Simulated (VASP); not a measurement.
A run of VASP 6.6.1:

INCAR

```
SYSTEM = Cu2NiO3
PREC = Accurate
ENCUT = 600
EDIFF = 1E-6
ISMEAR = 0
SIGMA = 0.1
LREAL = .False.
LASPH = .True.
NELM = 200
ALGO = Normal
ISIF = 2
LWAVE = .False.
LCHARG = .False.
ISPIN = 2
MAGMOM = 0.42 0.42 1.2 0.29 0.29 0.29
LORBIT = 11
LMAXMIX = 4
GGA = PE
NBANDS = 38
GGA_COMPAT = .False.
```

File KPOINTS:

```
regular mesh
0
Gamma
  6 6 6
  0 0 0
```

File POSCAR:

```
Cu2NiO3
1.0
    5.2527992416      0.0000000000      0.0000000000
   -2.6263996208      4.5490575842      0.0000000000
    0.0000000000      0.0000000000      2.6989261689
Cu Ni O
2 1 3
Direct
    0.6666666667      0.3333333333      0.5000000000
    0.3333333333      0.6666666667      0.5000000000
    0.0000000000      0.0000000000      0.5000000000
    0.5000000000      0.0000000000      0.0000000000
    0.0000000000      0.5000000000      0.0000000000
    0.5000000000      0.5000000000      0.0000000000
```

Potentials or basis: VASP PAW PBE potentials, release 64 (Cu, Ni, O).

The run is started by

```bash
$ cat potpaw_PBE.64/Cu/POTCAR potpaw_PBE.64/Ni/POTCAR potpaw_PBE.64/O/POTCAR > POTCAR
$ mpirun -np 1 vasp_std > vasp.out
```

Hardware: 1 thread of Oxide Virtual Turin-like Processor (shared host).

Question: Estimate the wall time of this run.

Answer: Run time: 6.3 min on 1 thread of Oxide Virtual Turin-like Processor, with other jobs on the host, peak memory 0.28 GiB. Counts: scf iterations 23, k points 28.
